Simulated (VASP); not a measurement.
Set up this calculation in VASP 6.6.1, as the native input.

```yaml
Task: single point
Functional: PBE
Potentials_or_basis: VASP PAW PBE potentials, release 64 (I)
Cutoff: 520 eV
k_mesh: 9 × 9 × 9
Occupations: gaussian, width 0.013 eV
Spin: no spin polarisation
Dipole_correction: no
Further_INCAR_settings: ALGO = Normal; EDIFF = 1e-07; NBANDS = 10
```

The structure of I lies in POSCAR:

```
I
1.0
    0.0000000000      2.3656004428      3.9098401324
    2.1922454667      0.0000000000      3.9098401324
    2.1922454667      2.3656004428      0.0000000000
I
1
Direct
    0.0000000000      0.0000000000      0.0000000000
```

These files were run (other wordings do the same):

INCAR

```
SYSTEM = I
PREC = Accurate
ENCUT = 520
EDIFF = 1E-7
ISMEAR = 0
SIGMA = 0.013000000000000001
LREAL = .False.
LASPH = .True.
NELM = 80
ALGO = Normal
ISIF = 2
LWAVE = .False.
LCHARG = .True.
GGA = PE
LELF = .True.
LVHAR = .True.
NBANDS = 10
```

KPOINTS

```
regular mesh
0
Gamma
  9 9 9
  0 0 0
```

Potentials or basis: VASP PAW PBE potentials, release 64 (I).

The run is started by

```sh
$ cat potpaw_PBE.64/I/POTCAR > POTCAR
$ mpirun -np 1 vasp_std > vasp.out
```

It gave:

```json
{"Pressure": "0.4 GPa", "Band gap on the k mesh": "zero (an odd number of electrons rules out a gap without spin polarisation)"}
```

Caveat: spin-orbit coupling is left out, which moves the levels of the heavy elements; an odd number of electrons without spin polarisation forces a metal; a magnetic or distorted state may lie lower.

Run time: 23 s on 1 thread of Intel(R) Xeon(R) 6975P-C (Granite Rapids), with other jobs on the host, peak memory 0.2 GiB.
